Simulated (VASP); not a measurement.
# CoO (I-4m2) in VASP: notebook, part 2 of 2

VASP 6.6.1.

## (4) Single point, PBE, collinear spin, antiferromagnetic start (volume scaled by 1.100)

File INCAR:

```
SYSTEM = CoO
PREC = Accurate ; ENCUT = 520
EDIFF = 1E-7 ; ISMEAR = 0
SIGMA = 0.05 ; LREAL = .FALSE.
LASPH = .TRUE. ; NELM = 150
ALGO = Normal ; ISIF = 2
LWAVE = .FALSE. ; LCHARG = .TRUE.
ISPIN = 2 ; MAGMOM = 2.35 -2.35 0 0
LORBIT = 11 ; LMAXMIX = 4
GGA = PE ; LELF = .TRUE.
LVHAR = .TRUE. ; NBANDS = 27
```

File KPOINTS:

```
regular mesh
0
G
  12 12 6
  0 0 0
```

File POSCAR:

```
CoO
1.0
    0.0000000000      2.3282402748      2.3282402747
    4.6003459037      2.3282402748      2.3282402747
    4.6003459037      4.6564805496     -0.0000000001
Co O
2 2
Direct
    0.0000000000      0.0000000000      0.0000000000
    0.0000000000      0.0000000000      0.5000000000
    0.2500000211      0.2499999789      0.0000000000
    0.2499999789      0.2500000211      0.5000000000
```

Potentials or basis: VASP PAW PBE potentials, release 64 (Co, O).

On the command line:

```sh
$ cat potpaw_PBE.64/Co/POTCAR potpaw_PBE.64/O/POTCAR > POTCAR
$ mpirun -np 1 vasp_std > vasp.out
```

OUTCAR:

```text
SYSTEM = CoO
   PREC = Accurate
   ENCUT = 520
   EDIFF = 1E-7
   ISMEAR = 0
   LREAL = .FALSE.
   LASPH = .TRUE.
   NELM = 150
   ISIF = 2
   ISPIN = 2
   LORBIT = 11
   GGA = PE

 ion  position               nearest neighbor table
   1  0.000  0.000  0.000-   3 2.01   3 2.01   4 2.01   4 2.01
   2  0.000  0.000  0.500-   4 2.01   4 2.01   3 2.01   3 2.01
   3  0.250  0.250  0.000-   1 2.01   1 2.01   2 2.01   2 2.01
   4  0.250  0.250  0.500-   1 2.01   1 2.01   2 2.01   2 2.01

  LATTYP: Found a simple tetragonal cell.
 ALAT       =     3.2926289730
 C/A-ratio  =     1.3971649832

  Lattice vectors:

 A1 = (   0.0000000000,  -2.3282402748,  -2.3282402747)
 A2 = (   0.0000000000,   2.3282402748,  -2.3282402748)
 A3 = (   4.6003459037,  -0.0000000000,   0.0000000000)

Analysis of symmetry for initial positions (statically):
=====================================================================
 Subroutine PRICEL returns following result:

  LATTYP: Found a body centered tetragonal cell.
 ALAT       =     3.2926289731
 C/A-ratio  =     1.3971649831
[... 12 lines left out ...]
 Subroutine GETGRP returns: Found  8 space group operations
 (whereof  8 operations were pure point group operations)
 out of a pool of 16 trial point group operations.

The static configuration has the point symmetry D_2d.

Analysis of symmetry for dynamics (positions and initial velocities):
=====================================================================
 Subroutine PRICEL returns following result:

  LATTYP: Found a body centered tetragonal cell.
 ALAT       =     3.2926289731
 C/A-ratio  =     1.3971649831
[... 12 lines left out ...]
 Subroutine GETGRP returns: Found  8 space group operations
 (whereof  8 operations were pure point group operations)
 out of a pool of 16 trial point group operations.

The dynamic configuration has the point symmetry D_2d.

Analysis of structural, dynamic, and magnetic symmetry:
=====================================================================
 Subroutine PRICEL returns following result:

  LATTYP: Found a body centered tetragonal cell.
 ALAT       =     3.2926289731
 C/A-ratio  =     1.3971649831
[... 12 lines left out ...]
 Subroutine GETGRP returns: Found  8 space group operations
 (whereof  8 operations were pure point group operations)
 out of a pool of 16 trial point group operations.

The overall configuration has the point symmetry D_2d.

 Subroutine INISYM returns: Found  8 space group operations
 (whereof  8 operations are pure point group operations),
 and found     2 'primitive' translations

----------------------------------------------------------------------------------------

                                     Primitive cell

  volume of cell :      24.9371

  direct lattice vectors                    reciprocal lattice vectors
    -2.300172952  0.000000000 -2.328240275    -0.217374959  0.214754467 -0.214754467
    -2.300172952  0.000000000  2.328240275    -0.217374959  0.214754467  0.214754467
     2.300172952  2.328240275 -0.000000000     0.000000000  0.429508935  0.000000000

  length of vectors
     3.272842554  3.272842554  3.272842554     0.373484719  0.373484719  0.429508935

  position of ions in fractional coordinates (direct lattice)
     0.000000000  0.000000000  0.000000000
     0.750000021  0.250000021  0.500000000

  ion indices of the primitive-cell ions
   primitive index   ion index
                 1           1
                 2           3

----------------------------------------------------------------------------------------
[... 69 lines left out ...]
   NELM   =    150;   NELMIN=  2; NELMDL= -5     # of ELM steps
   EDIFF  = 0.1E-06   stopping-criterion for ELM
   LREAL  =      F    real-space projection
   EDIFFG = 0.1E-05   stopping-criterion for IOM
   NSW    =      0    number of steps for IOM
   IBRION =     -1    ionic relax: 0-MD 1-quasi-New 2-CG
   NFREE  =      0    steps in history (QN), initial steepest desc. (CG)
   ISIF   =      2    stress and relaxation
   ISYM   =      2    0-nonsym 1-usesym 2-fastsym
   POTIM  = 0.5000    time-step for ionic-motion
   TEBEG  =    0.0;   TEEND  =   0.0 temperature during run
   PSTRESS=    0.0 pullay stress
   NELECT =      30.0000    total number of electrons
   NUPDOWN=      -1.0000    fix difference up-down
   EMIN   =  10.00;   EMAX   =-10.00  energy-range for DOS
   EFERMI =   0.00;   METHOD = LEGACY
   ISMEAR =     0;   SIGMA  =   0.05  broadening in eV -4-tet -1-fermi 0-gaus
   EFERMI_NEDOS =   21; number of points for ismear=-14 and -15
   IALGO  =     38    algorithm
   IMIX   =      4    mixing-type and parameters
     AMIX     =   0.40;   BMIX     =  1.00
     AMIX_MAG =   1.60;   BMIX_MAG =  1.00
  volume/ion in A,a.u.               =      12.47        84.14
  Fermi-wavevector in a.u.,A,eV,Ry     =   1.381942  2.611492 25.983921  1.909764
  Thomas-Fermi vector in A             =   2.506680
   LORBIT       =     11    0 simple, 1 ext, 2 COOP (PROOUT), +10 PAW based schemes
   GGA     = PE    functional components
   LHFCALC =     F    Hartree Fock is set to
   AEXX    =    0.0000 exact exchange contribution
   IVDW    =     0    specifies the selected vdW correction
   LEPSILON=     F    determine dielectric tensor
   LRPA    =     F    only Hartree local field effects (RPA)
 spin polarized calculation
 Gauss-broadening in eV      SIGMA  =   0.05
  energy-cutoff  :      520.00
  volume of cell :       49.87
 maximum number of plane-waves:      1364
   NGX = 13   NGY = 21   NGZ = 25

 number of electron      30.0000000 magnetization       0.0000000

 number of electron      29.9999992 magnetization      -0.0000000

 Free energy of the ion-electron system (eV)
  ---------------------------------------------------
  ext. energy  EPLUGINS =         0.00000000
  ---------------------------------------------------
  free energy    TOTEN  =       -26.76379081 eV

  energy without entropy =      -26.76360306  energy(sigma->0) =      -26.76369694

 E-fermi :   5.3480     XC(G=0): -10.7124

 val. band max:        5.3220412494   @ k =  -0.0000  -0.0000   0.5000
 cond. band min:       5.3586836470   @ k =   0.0000   0.0000   0.0000
 fundamental gap:      0.0366423977
 Fermi energy:         5.3479664788

 spin component 1

 k-point     1 :       0.0000    0.0000    0.0000
  band No.  band energies     occupation
      1     -14.0544      1.00000
      2     -13.3508      1.00000
      3      -1.1096      1.00000
      4      -0.1642      1.00000
      5      -0.1642      1.00000
      6      -0.0769      1.00000
[... 709 lines left out ...]
     26      18.7270      0.00000
     27      22.6526      0.00000

 [... further k-points ...]

 spin component 2

 k-point     1 :       0.0000    0.0000    0.0000
  band No.  band energies     occupation
      1     -14.0544      1.00000
      2     -13.3508      1.00000
      3      -1.1096      1.00000
      4      -0.1642      1.00000
      5      -0.1642      1.00000
      6      -0.0769      1.00000
[... 709 lines left out ...]
     26      18.7270      0.00000
     27      22.6526      0.00000

 [... further k-points ...]
[... 5 lines left out ...]
  --------------------------------------------------------------------------------------
  -------------------------------------------------------------------------------------
  Total       -3.1893202     -3.2506208     -3.2506208     -0.0000000      0.0000000      0.0000000
  in kB     -102.4548753   -104.4241174   -104.4241174     -0.0000000      0.0000000      0.0000000
  external PRESSURE =    -103.7677034 kB  Pullay stress =       0.0000000 kB

 VOLUME and BASIS-vectors are now :
 -----------------------------------------------------------------------------
  energy-cutoff  :      520.00
  volume of cell :       49.87
      direct lattice vectors                 reciprocal lattice vectors
     0.000000000  2.328240275  2.328240275    -0.217374959  0.214754467  0.214754467
     4.600345904  2.328240275  2.328240275     0.217374959 -0.214754467  0.214754467
     4.600345904  4.656480550 -0.000000000     0.000000000  0.214754467 -0.214754467

 POSITION                                       TOTAL-FORCE (eV/Angst)
 -----------------------------------------------------------------------------------
      0.00000      0.00000      0.00000        -0.000000      0.000000     -0.000000
      2.30017      2.32824     -0.00000         0.000000      0.000000     -0.000000
      1.15009      1.16412      1.16412         0.000000     -0.000000      0.000000
      3.45026      3.49236      1.16412        -0.000000     -0.000000      0.000000
 -----------------------------------------------------------------------------------
    total drift:                               -0.000005      0.000001     -0.000005

  FREE ENERGIE OF THE ION-ELECTRON SYSTEM (eV)
  ---------------------------------------------------
  free  energy   TOTEN  =       -26.7637908128 eV

  energy  without entropy=      -26.7636030639  energy(sigma->0) =      -26.76369694

 total charge

# of ion       s       p       d       tot
------------------------------------------
    1        0.322   0.379   7.159   7.860
    2        0.322   0.379   7.159   7.860
    3        1.551   3.403   0.000   4.954
    4        1.551   3.403   0.000   4.954
--------------------------------------------------
tot          3.747   7.563  14.317  25.628

 magnetization (x)

# of ion       s       p       d       tot
------------------------------------------
    1        0.010   0.041   2.257   2.308
    2       -0.010  -0.041  -2.257  -2.308
    3        0.000   0.000   0.000   0.000
    4        0.000   0.000   0.000   0.000
--------------------------------------------------
tot          0.000   0.000   0.000   0.000
```

OSZICAR:

```text
N       E                     dE             d eps       ncg     rms          rms(c)
DAV:   1     0.248641903626E+03    0.24864E+03   -0.13423E+04 10832   0.127E+03
DAV:   2    -0.406289043356E+01   -0.25270E+03   -0.22568E+03 11164   0.305E+02
DAV:   3    -0.315899656111E+02   -0.27527E+02   -0.26118E+02 12057   0.115E+02
[... 11 lines left out ...]
DAV:  15    -0.267637914928E+02   -0.23001E-04   -0.73052E-05 13168   0.126E-01    0.359E-02
DAV:  16    -0.267637899020E+02    0.15908E-05   -0.18833E-05 14884   0.944E-02    0.553E-03
DAV:  17    -0.267637906700E+02   -0.76798E-06   -0.61036E-06 11832   0.161E-02    0.305E-03
DAV:  18    -0.267637907890E+02   -0.11899E-06   -0.19407E-07 10602   0.361E-03    0.156E-03
DAV:  19    -0.267637908128E+02   -0.23822E-07   -0.74433E-08  8374   0.244E-03
   1 F= -.26763791E+02 E0= -.26763697E+02  d E =-.187749E-03  mag=    -0.0000
```

stdout:

```text
POSCAR found type information on POSCAR CoO
 POSCAR found :  2 types and       4 ions
 scaLAPACK will be used
 LDA part: xc-table for (Slater+PW92), standard interpolation
 POSCAR, INCAR and KPOINTS ok, starting setup
 FFT: planning ... GRIDC
 FFT: planning ... GRID_SOFT
 FFT: planning ... GRID
 WAVECAR not read
 entering main loop
```

It took 16 min on 1 thread of Oxide Virtual Turin-like, shared host; peak memory 0.35 GiB.

What came out:

- Free energy: -26.7638 eV
- Pressure: -10.4 GPa
- Net moment: 0.00 μB per cell
- Site moments: Co +2.31, -2.31; O +0.00 μB
- Valence electrons inside the program's atomic spheres: Co 7.86; O 4.95

Stress tensor (GPa, compression positive):
```
-10.25   0.00   0.00
  0.00 -10.44   0.00
  0.00   0.00 -10.44
```

Caveat: semilocal functionals often make such compounds metallic where correlation or magnetic order opens a gap, which also shifts bond lengths.

## (5) The runs side by side

```csv
cell,pressure (GPa),moment (μB)
"a = 3.239, b = 5.540, c = 6.418 Å, angles 30.3, 59.7, 54.2°, 4 atoms",-4.8,0.00
"a = 3.264, b = 5.602, c = 6.484 Å, angles 30.2, 59.8, 54.4°, 4 atoms",-7.8,0.00
"a = 3.293, b = 5.657, c = 6.546 Å, angles 30.2, 59.8, 54.4°, 4 atoms",-10.4,0.00
```

Alike in all rows: task single point; level PBE; potentials or basis VASP PAW PBE potentials, release 64 (Co, O); spin collinear, antiferromagnetic start; k mesh 12 × 12 × 6; cutoff (eV) 520; smearing gaussian 0.05 eV.

Caveats: semilocal functionals often make such compounds metallic where correlation or magnetic order opens a gap, which also shifts bond lengths.

Absolute energies hang on the potentials; compare differences alone.
